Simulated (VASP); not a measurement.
# Tb3YPb (P6/mmm) in VASP: a series of runs

Tb3YPb is run at these levels: PBE; tasks: relaxation of cell and atoms.

All numbers are computed with VASP 6.6.1; they aren't measurements. Logs are shortened: lines on timing, memory, paths and dates and some standing lists are left out, and cuts for length are marked.

**1. The cell of the first run**

The structure is hexagonal, space group P6/mmm (No. 191). Conventional cell: a = 5.152 Å, b = 5.152 Å, c = 5.968 Å, α = 90.00°, β = 90.00°, γ = 120.00°. Within 3.4 Å of Tb (site symmetry mmm) lie 2 Y at 2.58 Å and 4 Tb at 2.58 Å. Within 3.4 Å of Y (site symmetry 6/mmm) lie 6 Tb at 2.58 Å and 2 Pb at 2.98 Å. Pb (site symmetry 6/mmm) has 2 Y at 2.98 Å and 12 Tb at 3.94 Å within 4.0 Å.

The cell was generated, and may not be a known phase.

**2. Relaxation of cell and atoms, PBE**

INCAR

```
SYSTEM = Tb3YPb
PREC = Accurate
ENCUT = 500
EDIFF = 1E-7
ISMEAR = 0
SIGMA = 0.2
LREAL = .False.
LASPH = .True.
NELM = 200
ALGO = Normal
ISIF = 3
LWAVE = .False.
LCHARG = .False.
GGA = PE
IBRION = 2
NSW = 36
EDIFFG = -0.08
GGA_COMPAT = .False.
NELMIN = 4
LMAXMIX = 6
```

KPOINTS

```
Automatic mesh
0
Gamma
  4 4 3
  0 0 0
```

POSCAR

```
Tb3YPb
1.0
    5.1523044400      0.0000000000      0.0000000000
   -2.5761522200      4.4620265400      0.0000000000
    0.0000000000      0.0000000000      5.9682289200
Tb Y Pb
3 1 1
Direct
    0.5000000000      0.0000000000      0.5000000000
    0.0000000000      0.5000000000      0.5000000000
    0.5000000000      0.5000000000      0.5000000000
    0.0000000000      0.0000000000      0.5000000000
    0.0000000000      0.0000000000      0.0000000000
```

Potentials or basis: VASP PAW PBE potentials, release 64 (Tb_3, Y_sv, Pb_d), 4f in core.

On the command line:

```bash
cat potpaw_PBE.64/Tb_3/POTCAR potpaw_PBE.64/Y_sv/POTCAR potpaw_PBE.64/Pb_d/POTCAR > POTCAR
mpirun -np 1 vasp_std > vasp.out
```

OUTCAR:

```text
SYSTEM = Tb3YPb
   PREC = Accurate
   ENCUT = 500
   EDIFF = 1E-7
   ISMEAR = 0
   LREAL = .False.
   LASPH = .True.
   NELM = 200
   ISIF = 3
   GGA = PE
   IBRION = 2
   NSW = 36
   EDIFFG = -0.08
   NELMIN = 4

 ion  position               nearest neighbor table
   1  0.500  0.000  0.500-   4 2.58   4 2.58   2 2.58   3 2.58   3 2.58   2 2.58   5 3.94   5 3.94
                             5 3.94   5 3.94
   2  0.000  0.500  0.500-   3 2.58   3 2.58   4 2.58   4 2.58   1 2.58   1 2.58   5 3.94   5 3.94
                             5 3.94   5 3.94
   3  0.500  0.500  0.500-   2 2.58   2 2.58   4 2.58   1 2.58   1 2.58   4 2.58   5 3.94   5 3.94
                             5 3.94   5 3.94
   4  0.000  0.000  0.500-   1 2.58   1 2.58   3 2.58   2 2.58   2 2.58   3 2.58   5 2.98   5 2.98

   5  0.000  0.000  0.000-   4 2.98   4 2.98   1 3.94   1 3.94   1 3.94   1 3.94   3 3.94   2 3.94
                             2 3.94   2 3.94   3 3.94   2 3.94   3 3.94   3 3.94

  LATTYP: Found a hexagonal cell.
 ALAT       =     5.1523044400
 C/A-ratio  =     1.1583610770

  Lattice vectors:

 A1 = (   5.1523044400,   0.0000000000,   0.0000000000)
 A2 = (  -2.5761522200,   4.4620265400,   0.0000000000)
 A3 = (   0.0000000000,   0.0000000000,   5.9682289200)

Analysis of symmetry for initial positions (statically):
=====================================================================
 Subroutine PRICEL returns:
 Original cell was already a primitive cell.

 Routine SETGRP: Setting up the symmetry group for a
 hexagonal supercell.

 Subroutine GETGRP returns: Found 24 space group operations
 (whereof 24 operations were pure point group operations)
 out of a pool of 24 trial point group operations.

The static configuration has the point symmetry D_6h.

Analysis of symmetry for dynamics (positions and initial velocities):
=====================================================================
 Subroutine PRICEL returns:
 Original cell was already a primitive cell.

 Routine SETGRP: Setting up the symmetry group for a
 hexagonal supercell.

 Subroutine GETGRP returns: Found 24 space group operations
 (whereof 24 operations were pure point group operations)
 out of a pool of 24 trial point group operations.

The dynamic configuration has the point symmetry D_6h.

 Subroutine INISYM returns: Found 24 space group operations
 (whereof 24 operations are pure point group operations),
 and found     1 'primitive' translations

----------------------------------------------------------------------------------------

                                     Primitive cell

  volume of cell :     137.2079

  direct lattice vectors                    reciprocal lattice vectors
     5.152304440  0.000000000  0.000000000     0.194087910  0.112056707  0.000000000
    -2.576152220  4.462026540  0.000000000     0.000000000  0.224113414  0.000000000
     0.000000000  0.000000000  5.968228920     0.000000000  0.000000000  0.167553895

  length of vectors
     5.152304440  5.152304446  5.968228920     0.224113414  0.224113414  0.167553895

  position of ions in fractional coordinates (direct lattice)
     0.500000000  0.000000000  0.500000000
     1.000000000  0.500000000  0.500000000
     0.500000000  0.500000000  0.500000000
     0.000000000  0.000000000  0.500000000
     0.000000000  0.000000000  0.000000000

  ion indices of the primitive-cell ions
   primitive index   ion index
                 1           1
                 2           2
                 3           3
                 4           4
                 5           5

----------------------------------------------------------------------------------------

 KPOINTS: Automatic mesh

Automatic generation of k-mesh.
 Grid dimensions read from file:
 generate k-points for:    4    4    3

 Generating k-lattice:

  Cartesian coordinates                     Fractional coordinates (reciprocal lattice)
     0.048521977  0.028014177  0.000000000     0.250000000 -0.000000000  0.000000000
     0.000000000  0.056028353  0.000000000     0.000000000  0.250000000  0.000000000
     0.000000000  0.000000000  0.055851298     0.000000000  0.000000000  0.333333333

  Length of vectors
     0.056028353  0.056028353  0.055851298

  Shift w.r.t. Gamma in fractional coordinates (k-lattice)
     0.000000000  0.000000000  0.000000000

 Subroutine IBZKPT returns following result:
 ===========================================

 Found      8 irreducible k-points:

 Following reciprocal coordinates:
            Coordinates               Weight
  0.000000  0.000000  0.000000      1.000000
  0.250000  0.000000  0.000000      6.000000
  0.500000  0.000000  0.000000      3.000000
  0.250000  0.250000  0.000000      6.000000
  0.000000  0.000000  0.333333      2.000000
  0.250000  0.000000  0.333333     12.000000
  0.500000  0.000000  0.333333      6.000000
  0.250000  0.250000  0.333333     12.000000
[... 34 lines left out ...]
   EFERMI_NEDOS =   21; number of points for ismear=-14 and -15
   IALGO  =     38    algorithm
   IMIX   =      4    mixing-type and parameters
     AMIX     =   0.40;   BMIX     =  1.00
     AMIX_MAG =   1.60;   BMIX_MAG =  1.00
  volume/ion in A,a.u.               =      27.44       185.18
  Fermi-wavevector in a.u.,A,eV,Ry     =   1.184721  2.238799 19.096658  1.403565
  Thomas-Fermi vector in A             =   2.320930
   LORBIT       =      0    0 simple, 1 ext, 2 COOP (PROOUT), +10 PAW based schemes
   GGA     = PE    functional components
   LHFCALC =     F    Hartree Fock is set to
   AEXX    =    0.0000 exact exchange contribution
   IVDW    =     0    specifies the selected vdW correction
   LEPSILON=     F    determine dielectric tensor
   LRPA    =     F    only Hartree local field effects (RPA)
 conjugate gradient relaxation of ions
 non-spin polarized calculation
 Gauss-broadening in eV      SIGMA  =   0.20
  energy-cutoff  :      500.00
  volume of cell :      137.21
 maximum number of plane-waves:      3501
 NGX is ok and might be reduce to    40

--------------------------------------- Ionic step        1  -------------------------------------------

 number of electron      51.9999994 magnetization

 Free energy of the ion-electron system (eV)
  ---------------------------------------------------
  ext. energy  EPLUGINS =         0.00000000
  ---------------------------------------------------
  free energy    TOTEN  =       -11.57462207 eV

  energy without entropy =      -11.48606596  energy(sigma->0) =      -11.53034402

 E-fermi :   3.9800     XC(G=0):  -9.8502

 val. band max:        3.9445142243   @ k =   0.2500   0.0000   0.0000
 cond. band min:       3.9957045690   @ k =   0.2500   0.0000   0.0000
 fundamental gap:      0.0511903448
 Fermi energy:         3.9799947642

 k-point     1 :       0.0000    0.0000    0.0000
  band No.  band energies     occupation
      1     -37.2925      2.00000
      2     -21.5861      2.00000
      3     -21.3348      2.00000
      4     -21.3348      2.00000
      5     -18.6534      2.00000
      6     -17.2518      2.00000
[... 23 lines left out ...]
     30       4.9660      0.00000
     31       7.3995      0.00000
[... 414 lines left out ...]
 POSITION                                       TOTAL-FORCE (eV/Angst)
 -----------------------------------------------------------------------------------
      3.33967      0.00000      2.94220         0.000000     -0.000000      0.000000
     -1.66983      2.89224      2.94220         0.000000     -0.000000      0.000000
      1.66983      2.89224      2.94220         0.000000     -0.000000      0.000000
      0.00000      0.00000      2.94220         0.000000      0.000000      0.000000
      0.00000      0.00000      0.00000        -0.000000      0.000000      0.000000
 -----------------------------------------------------------------------------------
    total drift:                               -0.000000      0.000000     -0.000000

  FREE ENERGIE OF THE ION-ELECTRON SYSTEM (eV)
  ---------------------------------------------------
  free  energy   TOTEN  =       -19.9448952019 eV

  energy  without entropy=      -19.7632477162  energy(sigma->0) =      -19.85407146

--------------------------------------- Ionic step        6  -------------------------------------------

 number of electron      51.9999987 magnetization

 Free energy of the ion-electron system (eV)
  ---------------------------------------------------
  ext. energy  EPLUGINS =         0.00000000
  ---------------------------------------------------
  free energy    TOTEN  =       -19.94931144 eV

  energy without entropy =      -19.76906884  energy(sigma->0) =      -19.85919014

 E-fermi :   1.7972     XC(G=0):  -8.0461

 val. band max:        1.7809130131   @ k =   0.0000   0.0000   0.0000
 cond. band min:       1.8140134825   @ k =   0.2500   0.2500   0.3333
 fundamental gap:      0.0331004695
 Fermi energy:         1.7972348245

 k-point     1 :       0.0000    0.0000    0.0000
  band No.  band energies     occupation
      1     -40.3420      2.00000
      2     -21.6993      2.00000
      3     -21.5500      2.00000
      4     -21.5500      2.00000
      5     -21.4549      2.00000
      6     -21.3403      2.00000
[... 23 lines left out ...]
     30       1.9684      0.22626
     31       3.5204      0.00000
[... 249 lines left out ...]
 VOLUME and BASIS-vectors are now :
 -----------------------------------------------------------------------------
  energy-cutoff  :      500.00
  volume of cell :      225.43
      direct lattice vectors                 reciprocal lattice vectors
     6.678713960 -0.000000000  0.000000000     0.149729425  0.086446324 -0.000000000
    -3.339356980  5.783935967  0.000000000     0.000000000  0.172892647 -0.000000000
    -0.000000000  0.000000000  5.835801321    -0.000000000 -0.000000000  0.171356073

 POSITION                                       TOTAL-FORCE (eV/Angst)
 -----------------------------------------------------------------------------------
     -0.00000      5.78394      2.91790         0.000000     -0.000000      0.000000
     -1.66968      2.89197      2.91790         0.000000     -0.000000      0.000000
      1.66968      2.89197      2.91790        -0.000000     -0.000000      0.000000
      0.00000      0.00000      2.91790         0.000000     -0.000000      0.000000
      6.67871      0.00000      5.83580         0.000000      0.000000      0.000000
 -----------------------------------------------------------------------------------
    total drift:                                0.000000      0.000000      0.000000

  FREE ENERGIE OF THE ION-ELECTRON SYSTEM (eV)
  ---------------------------------------------------
  free  energy   TOTEN  =       -19.9493114352 eV

  energy  without entropy=      -19.7690688448  energy(sigma->0) =      -19.85919014

 reached required accuracy - stopping structural energy minimisation
```

Run time: 5.8 min. Hardware: 1 thread of Intel Xeon 6975P-C (Granite Rapids), shared host; peak memory 0.29 GiB.

What came out:

* Free energy: -19.9493 eV
* Relaxed volume: 45.09 Å³/atom
* Relaxed cell: a = 6.679 Å, b = 6.679 Å, c = 5.836 Å, α = 90.00°, β = 90.00°, γ = 120.00°
* Space group after relaxing (to 0.1 Å): P6/mmm (No. 191)
* Energy gained by relaxing: 1674.9 meV/atom
* Ionic steps: 6
* Pressure after relaxing: 0.0 GPa
* Band gap on the k mesh: zero (bands 26 and 27 overlap by 0.62 eV)

Step by step:
```tsv
step	energy change (eV)	largest force (eV/Å)	pressure (GPa)	volume (Å³)
1	0.0000	0.0000	29.98	137.21
2	-8.0851	0.0000	-2.03	256.81
3	-8.3162	0.0000	0.78	217.38
4	-8.3704	0.0000	-0.29	229.41
5	-8.3703	0.0000	-0.13	227.35
6	-8.3747	0.0000	0.05	225.43
```

Final structure:
```xyz
5
Lattice="6.6787 0.0000 0.0000 -3.3394 5.7839 0.0000 0.0000 0.0000 5.8358" Properties=species:S:1:pos:R:3 pbc="T T T"
Tb    0.0000    5.7839    2.9179
Tb   -1.6697    2.8920    2.9179
Tb    1.6697    2.8920    2.9179
Y     0.0000    0.0000    2.9179
Pb    6.6787    0.0000    5.8358
```

Caveat: the volume moved by over 15 % at a fixed basis, so the end points are rough; spin-orbit coupling is left out, which moves the levels of the heavy elements; the 4f electrons are frozen in the core, so they carry no moment and show no levels. Spin polarisation is off, so any magnetic state and its effect on volume and gap are missing.

**3. Relaxation of cell and atoms, PBE**

This run uses another cell than the first one, of 29.77 Å³/atom.

INCAR

```
PREC = Accurate
ENCUT = 500
EDIFF = 1E-7
ISMEAR = 0
SIGMA = 0.2
LREAL = False
LASPH = True
NELM = 200
ALGO = Normal
ISIF = 3
LWAVE = False
LCHARG = False
GGA = PE
IBRION = 2
NSW = 36
EDIFFG = -0.08
GGA_COMPAT = False
NELMIN = 4
LMAXMIX = 6
```

KPOINTS

```
regular mesh
0
Gamma
  4 4 3
```

POSCAR

```
Tb3YPb
1.0
    5.3601479800      0.0000000000      0.0000000000
   -2.6800739900      4.6420243200      0.0000000000
    0.0000000000      0.0000000000      5.9825699900
Tb Y Pb
3 1 1
Direct
    0.5000000000      0.0000000000      0.0000000000
    0.0000000000      0.5000000000      0.0000000000
    0.5000000000      0.5000000000      0.0000000000
    0.0000000000      0.0000000000      0.0000000000
    0.0000000000      0.0000000000      0.5000000000
```

Potentials or basis: VASP PAW PBE potentials, release 64 (Tb_3, Y_sv, Pb_d), 4f in core.

On the command line:

```bash
cat potpaw_PBE.64/Tb_3/POTCAR potpaw_PBE.64/Y_sv/POTCAR potpaw_PBE.64/Pb_d/POTCAR > POTCAR
mpirun -np 1 vasp_std > vasp.out
```

Wall time 4.1 min (1 thread of Intel Xeon 6975P-C (Granite Rapids), shared host); peak memory 0.3 GiB.

Results (log left out):

- Free energy: -19.9618 eV
- Relaxed volume: 45.45 Å³/atom
- Relaxed cell: a = 6.701 Å, b = 6.701 Å, c = 5.845 Å, α = 90.00°, β = 90.00°, γ = 120.00°
- Space group after relaxing (to 0.1 Å): P6/mmm (No. 191)
- Energy gained by relaxing: 1127.5 meV/atom
- Ionic steps: 4
- Pressure after relaxing: -0.1 GPa
- Band gap on the k mesh: zero (bands 26 and 27 overlap by 0.59 eV)

Stress tensor (GPa, compression positive):
```
-0.04  0.00  0.00
 0.00 -0.04  0.00
 0.00  0.00 -0.20
```

Step by step:
| step | energy change (eV) | largest force (eV/Å) | pressure (GPa) | volume (Å³) |
| --- | --- | --- | --- | --- |
| 1 | 0.0000 | 0.0000 | 20.37 | 148.86 |
| 2 | -5.5660 | 0.0000 | -1.03 | 240.10 |
| 3 | -5.6222 | 0.0000 | 0.43 | 221.30 |
| 4 | -5.6375 | 0.0000 | -0.10 | 227.27 |

Final structure:
```
Tb Y Pb
1.0
     6.70065    0.00000    0.00000
    -3.35032    5.80293    0.00000
     0.00000    0.00000    5.84498
Tb Y Pb
3 1 1
Cartesian
  3.3503 0.0000 0.0000
  5.0255 2.9015 0.0000
  1.6752 2.9015 0.0000
  6.7007 0.0000 0.0000
  6.7007 0.0000 2.9225
```

Levels at points of the mesh, in eV from the Fermi level:
| k point | band 22 | band 23 | band 24 | band 25 | band 26 | band 27 | band 28 | band 29 | band 30 | band 31 |
| --- | --- | --- | --- | --- | --- | --- | --- | --- | --- | --- |
| (0.00, 0.00, 0.00) | -1.54 | -1.49 | -0.25 | -0.18 | -0.18 | -0.03 | -0.03 | -0.02 | 0.17 | 1.71 |
| (0.50, 0.00, 0.00) | -0.88 | -0.55 | -0.38 | 0.09 | 0.13 | 0.25 | 0.30 | 0.34 | 0.66 | 1.04 |

Caveat: the volume moved by over 15 % at a fixed basis, so the end points are rough; spin-orbit coupling is left out, which moves the levels of the heavy elements; the 4f electrons are frozen in the core, so they carry no moment and show no levels. Spin polarisation is off, so any magnetic state and its effect on volume and gap are missing.

**4. Relaxation of cell and atoms, PBE**

This run uses another cell than the first one, of 30.47 Å³/atom.

INCAR

```
SYSTEM = Tb3YPb
  PREC = Accurate
  ENCUT = 500
  EDIFF = 1E-7
  ISMEAR = 0
  SIGMA = 0.2
  LREAL = .FALSE.
  LASPH = .TRUE.
  NELM = 200
  ALGO = Normal
  ISIF = 3
  LWAVE = .FALSE.
  LCHARG = .FALSE.
  GGA = PE
  IBRION = 2
  NSW = 36
  EDIFFG = -0.08
  GGA_COMPAT = .FALSE.
  NELMIN = 4
  LMAXMIX = 6
```

KPOINTS

```
Automatic mesh
0
G
  4 4 3
  0 0 0
```

POSCAR

```
Tb3YPb
1.0
    5.2948458600      0.0000000000      0.0000000000
   -2.6474229300      4.5854710300      0.0000000000
    0.0000000000      0.0000000000      6.2758540400
Tb Y Pb
3 1 1
Direct
    0.5000000000      0.0000000000      0.5000000000
    0.0000000000      0.5000000000      0.5000000000
    0.5000000000      0.5000000000      0.5000000000
    0.0000000000      0.0000000000      0.0000000000
    0.0000000000      0.0000000000      0.5000000000
```

On the command line:

```bash
cat potpaw_PBE.64/Tb_3/POTCAR potpaw_PBE.64/Y_sv/POTCAR potpaw_PBE.64/Pb_d/POTCAR > POTCAR
mpirun -np 1 vasp_std > vasp.out
```

Wall time 8.2 min (1 thread of Intel Xeon 6975P-C (Granite Rapids), shared host); peak memory 0.31 GiB.

It converged, with:

- Free energy: -20.8643 eV
- Relaxed volume: 42.47 Å³/atom
- Relaxed cell: a = 6.474 Å, b = 6.474 Å, c = 5.850 Å, α = 90.00°, β = 90.00°, γ = 120.00°
- Space group after relaxing (to 0.1 Å): P6/mmm (No. 191)
- Energy gained by relaxing: 1548.7 meV/atom
- Ionic steps: 6
- Pressure after relaxing: 0.1 GPa
- Band gap on the k mesh: zero (bands 26 and 27 overlap by 0.74 eV)

Stress tensor (GPa, compression positive):
```
 0.15  0.00  0.00
 0.00  0.15  0.00
 0.00  0.00 -0.09
```

The path:
```tsv
step	energy change (eV)	largest force (eV/Å)	pressure (GPa)	volume (Å³)
1	0.0000	0.0000	30.69	152.37
2	-5.4793	0.0000	-5.00	305.77
3	-7.5931	0.0000	-1.33	225.74
4	-7.5929	0.0000	-1.13	224.14
5	-7.7329	0.0000	-0.28	215.08
6	-7.7436	0.0000	0.07	212.33
```

Final structure:
```cif
data_structure
_symmetry_space_group_name_H-M 'P 1'
_symmetry_Int_Tables_number 1
_cell_length_a 6.4738
_cell_length_b 6.4738
_cell_length_c 5.8500
_cell_angle_alpha 90.000
_cell_angle_beta 90.000
_cell_angle_gamma 120.000
_cell_volume 212.33
loop_
_atom_site_label
_atom_site_type_symbol
_atom_site_fract_x
_atom_site_fract_y
_atom_site_fract_z
_atom_site_occupancy
Tb1 Tb 0.50000 0.00000 0.50000 1
Tb2 Tb 0.00000 0.50000 0.50000 1
Tb3 Tb 0.50000 0.50000 0.50000 1
Y1 Y 0.00000 0.00000 0.00000 1
Pb1 Pb 0.00000 0.00000 0.50000 1
```

Levels at points of the mesh, in eV from the Fermi level:
| k point | band 21 | band 22 | band 23 | band 24 | band 25 | band 26 | band 27 | band 28 | band 29 | band 30 |
| --- | --- | --- | --- | --- | --- | --- | --- | --- | --- | --- |
| (0.00, 0.00, 0.00) | -1.19 | -0.96 | -0.96 | -0.94 | -0.94 | -0.86 | -0.38 | -0.35 | -0.35 | 0.78 |
| (0.50, 0.00, 0.00) | -2.09 | -1.46 | -1.09 | -1.02 | -0.11 | 0.07 | 0.22 | 0.26 | 0.66 | 0.82 |

Caveat: the volume moved by over 15 % at a fixed basis, so the end points are rough; spin-orbit coupling is left out, which moves the levels of the heavy elements; the 4f electrons are frozen in the core, so they carry no moment and show no levels. Spin polarisation is off, so any magnetic state and its effect on volume and gap are missing.

**5. The runs side by side**

| cell | gap on the mesh (eV) | pressure (GPa) | relaxed volume (Å³/atom) |
| --- | --- | --- | --- |
| relaxed from a = 5.152, b = 5.152, c = 5.968 Å, angles 90.0, 90.0, 120.0°, 5 atoms, atomic positions A | none | 0.0 | 45.09 |
| relaxed from a = 5.360, b = 5.360, c = 5.983 Å, angles 90.0, 90.0, 120.0°, 5 atoms, atomic positions A | none | -0.1 | 45.45 |
| relaxed from a = 5.295, b = 5.295, c = 6.276 Å, angles 90.0, 90.0, 120.0°, 5 atoms, atomic positions B | none | 0.1 | 42.47 |

Alike in all rows: task relaxation of cell and atoms; level PBE; potentials or basis VASP PAW PBE potentials, release 64 (Tb_3, Y_sv, Pb_d), 4f in core; no spin polarisation; k mesh 4 × 4 × 3; cutoff (eV) 500; smearing gaussian 0.2 eV.

Caveats: the volume moved by over 15 % at a fixed basis, so the end points are rough; spin-orbit coupling is left out, which moves the levels of the heavy elements; the 4f electrons are frozen in the core, so they carry no moment and show no levels.

Absolute energies hang on the potentials; compare differences alone.

The gap in the log of VASP goes by the Fermi energy; the results here count the filled bands.